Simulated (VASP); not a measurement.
A run of VASP 6.6.1 is set up as follows.

File INCAR:

```
SYSTEM = TmCr
  ALGO = Normal
  EDIFF = 1E-6
  ENCUT = 600
  GGA = PE
  GGA_COMPAT = .False.
  ISIF = 2
  ISMEAR = -1
  ISPIN = 2
  LASPH = .True.
  LCHARG = .False.
  LMAXMIX = 6
  LORBIT = 11
  LREAL = .False.
  LWAVE = .False.
  MAGMOM = 2 6
  NBANDS = 28
  NELM = 200
  PREC = Accurate
  SIGMA = 0.05
```

File KPOINTS:

```
k-points
0
Gamma
  5 5 5
  0 0 0
```

POSCAR

```
TmCr
1.0
   -2.9648670000      0.0000000000      2.9648670000
    0.0000000000      2.9648670000      2.9648670000
   -2.9648670000      2.9648670000      0.0000000000
Tm Cr
1 1
Direct
    0.0000000000      0.0000000000      0.0000000000
    0.2500000000      0.2500000000      0.2500000000
```

Potentials or basis: VASP PAW PBE potentials, release 64 (Tm, Cr_pv).

Run with:

```bash
$ cat potpaw_PBE.64/Tm/POTCAR potpaw_PBE.64/Cr_pv/POTCAR > POTCAR
$ mpirun -np 1 vasp_std > vasp.out
```

Q: Predict the net moment.

A: 5.27 μB per cell.

Q: Predict the site moments.

A: Tm +1.55; Cr +3.48 μB.

Q: Predict the pressure.

A: 7.6 GPa.

Caveat: the k points lie up to 0.37 Å⁻¹ apart; the magnetic or orbital state may not be the lowest. The state reached can hang on the start; a lower one may exist.

Run time: the PBE single point behind this (2 atoms in its input) needed 2.4 min of wall time on one MPI rank of AMD EPYC 7R43 (Zen 3). The host was shared with other jobs, which can slow a run.
